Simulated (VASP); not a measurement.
# Cr (P6/mmm) in VASP: further runs

Runs on Cr. Level: PBEsol. Tasks: single point.

Program: VASP 6.6.1. These are calculated values, not measurements. Logs are shortened: lines on timing, memory, paths and dates and some standing lists are left out, and cuts for length are marked.

## Step 1: The cell of the first run

The structure is hexagonal, space group P6/mmm (No. 191). Conventional cell: a = 4.185 Å, b = 4.185 Å, c = 2.259 Å, α = 90.00°, β = 90.00°, γ = 120.00°. Cr (site symmetry 6/mmm) has 14 Cr at 2.26 to 2.67 Å within 3.0 Å. Cr (site symmetry -6m2) has 11 Cr at 2.26 to 2.67 Å within 3.0 Å.

This isn't the form of Cr at room conditions, which is bcc.

## Step 2: Single point, PBEsol

Input file INCAR:

```
SYSTEM = Cr
PREC = Accurate
ENCUT = 520
EDIFF = 1E-6
ISMEAR = -1
SIGMA = 0.1
LREAL = .FALSE.
LASPH = .TRUE.
NELM = 100
ALGO = Normal
ISIF = 2
LWAVE = .FALSE.
LCHARG = .FALSE.
GGA = PS
NBANDS = 25
```

Input file KPOINTS:

```
regular mesh
0
G
  9 9 13
  0 0 0
```

Input file POSCAR:

```
Cr
1.0
    4.1849578108      0.0000000000      0.0000000000
   -2.0924789054      3.6242797779      0.0000000000
    0.0000000000      0.0000000000      2.2589748583
Cr
3
Direct
    0.0000000000      1.0000000000      0.0000000000
    0.3333333333      0.6666666667      0.5000000000
    0.6666666667      0.3333333333      0.5000000000
```

Potentials or basis: VASP PAW PBE potentials, release 64 (Cr_pv).

On the command line:

```bash
$ cat potpaw_PBE.64/Cr_pv/POTCAR > POTCAR
$ mpirun -np 1 vasp_std > vasp.out
```

OUTCAR:

```text
SYSTEM = Cr
   PREC = Accurate
   ENCUT = 520
   EDIFF = 1E-6
   ISMEAR = -1
   LREAL = .FALSE.
   LASPH = .TRUE.
   NELM = 100
   ISIF = 2
   GGA = PS

 ion  position               nearest neighbor table
   1  0.000  0.000  0.000-   2 2.67   3 2.67   2 2.67   3 2.67   2 2.67   2 2.67   3 2.67   3 2.67
                             3 2.67   3 2.67   2 2.67   2 2.67
   2  0.333  0.667  0.500-   3 2.42   3 2.42   3 2.42   1 2.67   1 2.67   1 2.67   1 2.67   1 2.67
                             1 2.67
   3  0.667  0.333  0.500-   2 2.42   2 2.42   2 2.42   1 2.67   1 2.67   1 2.67   1 2.67   1 2.67
                             1 2.67

  LATTYP: Found a hexagonal cell.
 ALAT       =     4.1849578108
 C/A-ratio  =     0.5397843803

  Lattice vectors:

 A1 = (   4.1849578108,   0.0000000000,   0.0000000000)
 A2 = (  -2.0924789054,   3.6242797779,   0.0000000000)
 A3 = (   0.0000000000,   0.0000000000,   2.2589748583)

Analysis of symmetry for initial positions (statically):
=====================================================================
 Subroutine PRICEL returns:
 Original cell was already a primitive cell.

 Routine SETGRP: Setting up the symmetry group for a
 hexagonal supercell.

 Subroutine GETGRP returns: Found 24 space group operations
 (whereof 24 operations were pure point group operations)
 out of a pool of 24 trial point group operations.

The static configuration has the point symmetry D_6h.

Analysis of symmetry for dynamics (positions and initial velocities):
=====================================================================
 Subroutine PRICEL returns:
 Original cell was already a primitive cell.

 Routine SETGRP: Setting up the symmetry group for a
 hexagonal supercell.

 Subroutine GETGRP returns: Found 24 space group operations
 (whereof 24 operations were pure point group operations)
 out of a pool of 24 trial point group operations.

The dynamic configuration has the point symmetry D_6h.

 Subroutine INISYM returns: Found 24 space group operations
 (whereof 24 operations are pure point group operations),
 and found     1 'primitive' translations

----------------------------------------------------------------------------------------

                                     Primitive cell

  volume of cell :      34.2629

  direct lattice vectors                    reciprocal lattice vectors
     4.184957811  0.000000000  0.000000000     0.238951035  0.137958444  0.000000000
    -2.092478905  3.624279778  0.000000000     0.000000000  0.275916889  0.000000000
     0.000000000  0.000000000  2.258974858     0.000000000  0.000000000  0.442678676

  length of vectors
     4.184957811  4.184957811  2.258974858     0.275916889  0.275916889  0.442678676

  position of ions in fractional coordinates (direct lattice)
     0.000000000  0.000000000  0.000000000
     0.333333333  0.666666667  0.500000000
     0.666666667  0.333333333  0.500000000

  ion indices of the primitive-cell ions
   primitive index   ion index
                 1           1
                 2           2
                 3           3

----------------------------------------------------------------------------------------

 KPOINTS: regular mesh

Automatic generation of k-mesh.
 Grid dimensions read from file:
 generate k-points for:    9    9   13

 Generating k-lattice:

  Cartesian coordinates                     Fractional coordinates (reciprocal lattice)
     0.026550115  0.015328716  0.000000000     0.111111111  0.000000000  0.000000000
     0.000000000  0.030657432  0.000000000     0.000000000  0.111111111  0.000000000
     0.000000000  0.000000000  0.034052206     0.000000000  0.000000000  0.076923077

  Length of vectors
     0.030657432  0.030657432  0.034052206

  Shift w.r.t. Gamma in fractional coordinates (k-lattice)
     0.000000000  0.000000000  0.000000000

 Subroutine IBZKPT returns following result:
 ===========================================

 Found     84 irreducible k-points:

 Following reciprocal coordinates:
            Coordinates               Weight
  0.000000  0.000000  0.000000      1.000000
  0.111111 -0.000000  0.000000      6.000000
  0.222222 -0.000000  0.000000      6.000000
  0.333333 -0.000000  0.000000      6.000000
  0.444444 -0.000000  0.000000      6.000000
  0.111111  0.111111  0.000000      6.000000
[... 16 lines left out ...]
  0.333333  0.222222  0.076923     24.000000
  0.333333  0.333333  0.076923      4.000000
 [... further k-points ...]
   k-points           NKPTS =     84   k-points in BZ     NKDIM =     84   number of bands    NBANDS=     25
   number of dos      NEDOS =    301   number of ions     NIONS =      3
   total plane-waves  NPLWV =  18432
   dimension x,y,z NGX =    32 NGY =   32 NGZ =   18
   dimension x,y,z NGXF=    64 NGYF=   64 NGZF=   36
   ions per type =               3
   NGX,Y,Z   is equivalent  to a cutoff of  12.71, 12.71, 13.25 a.u.
   NGXF,Y,Z  is equivalent  to a cutoff of  25.42, 25.42, 26.49 a.u.
 SYSTEM =  Cr
   PREC   = accura    normal or accurate (medium, high low for compatibility)
   ISTART =      0    job   : 0-new  1-cont  2-samecut
   ICHARG =      2    charge: 1-file 2-atom 10-const
   ISPIN  =      1    spin polarized calculation?
   LNONCOLLINEAR =      F non collinear calculations
   LSORBIT =      F    spin-orbit coupling
   LASPH  =      T    aspherical Exc in radial PAW
   ENCUT  =  520.0 eV  38.22 Ry    6.18 a.u.   7.78  7.78  4.20*2*pi/ulx,y,z
   NELM   =    100;   NELMIN=  2; NELMDL= -5     # of ELM steps
   EDIFF  = 0.1E-05   stopping-criterion for ELM
   LREAL  =      F    real-space projection
[... 7 lines left out ...]
   TEBEG  =    0.0;   TEEND  =   0.0 temperature during run
   PSTRESS=    0.0 pullay stress
   NELECT =      36.0000    total number of electrons
   NUPDOWN=      -1.0000    fix difference up-down
   EMIN   =  10.00;   EMAX   =-10.00  energy-range for DOS
   EFERMI =   0.00;   METHOD = LEGACY
   ISMEAR =    -1;   SIGMA  =   0.10  broadening in eV -4-tet -1-fermi 0-gaus
   EFERMI_NEDOS =   21; number of points for ismear=-14 and -15
   IALGO  =     38    algorithm
   IMIX   =      4    mixing-type and parameters
     AMIX     =   0.40;   BMIX     =  1.00
     AMIX_MAG =   1.60;   BMIX_MAG =  1.00
  volume/ion in A,a.u.               =      11.42        77.07
  Fermi-wavevector in a.u.,A,eV,Ry     =   1.664310  3.145090 37.687163  2.769928
  Thomas-Fermi vector in A             =   2.750876
   LORBIT       =      0    0 simple, 1 ext, 2 COOP (PROOUT), +10 PAW based schemes
   GGA     = PS    functional components
   LHFCALC =     F    Hartree Fock is set to
   AEXX    =    0.0000 exact exchange contribution
   IVDW    =     0    specifies the selected vdW correction
   LEPSILON=     F    determine dielectric tensor
   LRPA    =     F    only Hartree local field effects (RPA)
 non-spin polarized calculation
  energy-cutoff  :      520.00
  volume of cell :       34.26
 maximum number of plane-waves:       956
 NGX is ok and might be reduce to    32
   NGX = 15   NGY = 15   NGZ =  9

 number of electron      35.9999997 magnetization

 Free energy of the ion-electron system (eV)
  ---------------------------------------------------
  ext. energy  EPLUGINS =         0.00000000
  ---------------------------------------------------
  free energy    TOTEN  =       -29.75283066 eV

  energy without entropy =      -29.60992877  energy(sigma->0) =      -29.68137972

 E-fermi :  10.9215     XC(G=0): -13.8683

 val. band max:       10.9010445106   @ k =   0.1111   0.1111   0.3846
 cond. band min:      10.9224050431   @ k =   0.1111  -0.0000   0.3846
 fundamental gap:      0.0213605325
 Fermi energy:        10.9215262649

 k-point     1 :       0.0000    0.0000    0.0000
  band No.  band energies     occupation
      1     -32.1059      2.00000
      2     -32.1059      2.00000
      3     -32.0718      2.00000
      4     -32.0718      2.00000
      5     -31.4757      2.00000
      6     -31.4757      2.00000
[... 17 lines left out ...]
     24      13.6836      0.00000
     25      13.6836      0.00000

 k-point     2 :       0.1111   -0.0000    0.0000
  band No.  band energies     occupation
      1     -32.1809      2.00000
      2     -32.1646      2.00000
      3     -31.9911      2.00000
      4     -31.9815      2.00000
      5     -31.5085      2.00000
      6     -31.4810      2.00000
[... 17 lines left out ...]
     24      13.5897      0.00000
     25      13.6671      0.00000

 k-point     3 :       0.2222   -0.0000    0.0000
  band No.  band energies     occupation
      1     -32.2567      2.00000
      2     -32.1872      2.00000
      3     -31.8992      2.00000
      4     -31.8754      2.00000
      5     -31.5949      2.00000
      6     -31.4960      2.00000
[... 17 lines left out ...]
     24      13.3363      0.00000
     25      13.6167      0.00000

 k-point     4 :       0.3333   -0.0000    0.0000
  band No.  band energies     occupation
      1     -32.3119      2.00000
      2     -32.1514      2.00000
      3     -31.8342      2.00000
      4     -31.8208      2.00000
      5     -31.6750      2.00000
      6     -31.5179      2.00000
[... 17 lines left out ...]
     24      13.1332      0.00000
     25      13.5307      0.00000
[... 477 lines left out ...]
 k-point    22 :       0.2222    0.2222    0.0769
  band No.  band energies     occupation
      1     -32.2341      2.00000
      2     -32.1965      2.00000
      3     -31.8907      2.00000
      4     -31.7409      2.00000
      5     -31.6923      2.00000
      6     -31.5079      2.00000
[... 17 lines left out ...]
     24      13.1182      0.00000
     25      13.3397      0.00000

 k-point    23 :       0.3333    0.2222    0.0769
  band No.  band energies     occupation
      1     -32.2376      2.00000
      2     -32.1246      2.00000
      3     -32.0061      2.00000
      4     -31.7067      2.00000
      5     -31.6759      2.00000
      6     -31.5121      2.00000
[... 17 lines left out ...]
     24      13.1523      0.00000
     25      13.2682      0.00000

 k-point    24 :       0.3333    0.3333    0.0769
  band No.  band energies     occupation
      1     -32.1687      2.00000
      2     -32.1124      2.00000
      3     -32.1124      2.00000
      4     -31.6807      2.00000
      5     -31.6807      2.00000
      6     -31.5081      2.00000
[... 17 lines left out ...]
     24      12.9682      0.00000
     25      13.2821      0.00000

 [... further k-points ...]

------------------------ aborting loop because EDIFF is reached ----------------------------------------

  FORCE on cell =-STRESS in cart. coord.  units (eV):
  Direction    XX          YY          ZZ          XY          YZ          ZX
  --------------------------------------------------------------------------------------
  -------------------------------------------------------------------------------------
  Total       -0.0762602     -0.0762602     -0.0885629      0.0000000      0.0000000      0.0000000
  in kB       -3.5660265     -3.5660265     -4.1413132      0.0000000      0.0000000      0.0000000
  external PRESSURE =      -3.7577887 kB  Pullay stress =       0.0000000 kB

 VOLUME and BASIS-vectors are now :
 -----------------------------------------------------------------------------
  energy-cutoff  :      520.00
  volume of cell :       34.26
      direct lattice vectors                 reciprocal lattice vectors
     4.184957811  0.000000000  0.000000000     0.238951035  0.137958444  0.000000000
    -2.092478905  3.624279778  0.000000000     0.000000000  0.275916889  0.000000000
     0.000000000  0.000000000  2.258974858     0.000000000  0.000000000  0.442678676

 POSITION                                       TOTAL-FORCE (eV/Angst)
 -----------------------------------------------------------------------------------
      0.00000      0.00000      0.00000        -0.000000      0.000000      0.000000
     -0.00000      2.41619      1.12949         0.000000      0.000000      0.000000
      2.09248      1.20809      1.12949         0.000000      0.000000      0.000000
 -----------------------------------------------------------------------------------
    total drift:                               -0.000000      0.000000      0.000000

  FREE ENERGIE OF THE ION-ELECTRON SYSTEM (eV)
  ---------------------------------------------------
  free  energy   TOTEN  =       -29.7528306615 eV

  energy  without entropy=      -29.6099287709  energy(sigma->0) =      -29.68137972
```

Run time: 32 s. Hardware: 1 thread of AMD EPYC 9R45 (Zen 5), shared host; peak memory 0.15 GiB.

What came out:

| Item | Value |
| --- | --- |
| Free energy | -29.7528 eV |
| Pressure | -0.4 GPa |
| Band gap on the k mesh | zero (bands 18 and 19 overlap by 0.70 eV) |

Levels at points of the mesh, in eV from the Fermi level:
```
           k point  band 15  band 16  band 17  band 18  band 19  band 20  band 21  band 22
(0.00, 0.00, 0.00)    -2.16    -2.16    -1.91    -0.36    -0.36     1.37     1.37     1.42
```

Caveat: the PAW data sets were made with another functional, which shifts forces and pressure a little; the run has no spin polarisation. Spin polarisation is off, so any magnetic state and its effect on volume and gap are missing.

## Step 3: Single point, PBEsol (10.05 Å³/atom)

This run uses another cell than the first one, of 10.05 Å³/atom.

Input file INCAR:

```
SYSTEM = Cr
PREC = Accurate
ENCUT = 520
EDIFF = 1E-7
ISMEAR = -1
SIGMA = 0.1
LREAL = .FALSE.
LASPH = .TRUE.
NELM = 80
ALGO = Normal
ISIF = 2
LWAVE = .FALSE.
LCHARG = .TRUE.
GGA = PS
LELF = .TRUE.
LVHAR = .TRUE.
NBANDS = 25
```

Input file KPOINTS:

```
regular mesh
0
G
  10 10 16
  0 0 0
```

Input file POSCAR:

```
Cr
1.0
    4.0103779911      0.0000000000      0.0000000000
   -2.0051889956      3.4730892191      0.0000000000
    0.0000000000      0.0000000000      2.1647393985
Cr
3
Direct
    0.0000000000      1.0000000000      0.0000000000
    0.3333333333      0.6666666667      0.5000000000
    0.6666666667      0.3333333333      0.5000000000
```

Potentials or basis: VASP PAW PBE potentials, release 64 (Cr_pv).

On the command line:

```bash
$ cat potpaw_PBE.64/Cr_pv/POTCAR > POTCAR
$ mpirun -np 1 vasp_std > vasp.out
```

Run time: 37 s. Hardware: 1 thread of AMD EPYC 9R45 (Zen 5), shared host; peak memory 0.16 GiB.

The run converged. Its results:

* Free energy: -29.2609 eV
* Pressure: 42.9 GPa
* Band gap on the k mesh: zero (bands 18 and 19 overlap by 1.28 eV)

Stress tensor (GPa, compression positive):
```
41.48  0.00  0.00
 0.00 41.48  0.00
 0.00  0.00 45.81
```

Levels at points of the mesh, in eV from the Fermi level:
| k point | band 16 | band 17 | band 18 | band 19 | band 20 | band 21 |
| --- | --- | --- | --- | --- | --- | --- |
| (0.00, 0.00, 0.00) | -2.44 | -2.24 | -0.47 | -0.47 | 1.59 | 1.59 |
| (0.50, 0.00, 0.00) | -2.19 | -2.10 | 0.81 | 0.87 | 1.70 | 1.76 |
| (0.00, 0.00, 0.50) | -1.22 | -1.22 | 0.10 | 0.10 | 1.91 | 1.91 |
| (0.50, 0.00, 0.50) | -1.70 | -0.21 | -0.17 | 1.07 | 1.34 | 1.88 |

Caveat: the cell stands under pressure; the PAW data sets were made with another functional, which shifts forces and pressure a little; the run has no spin polarisation.
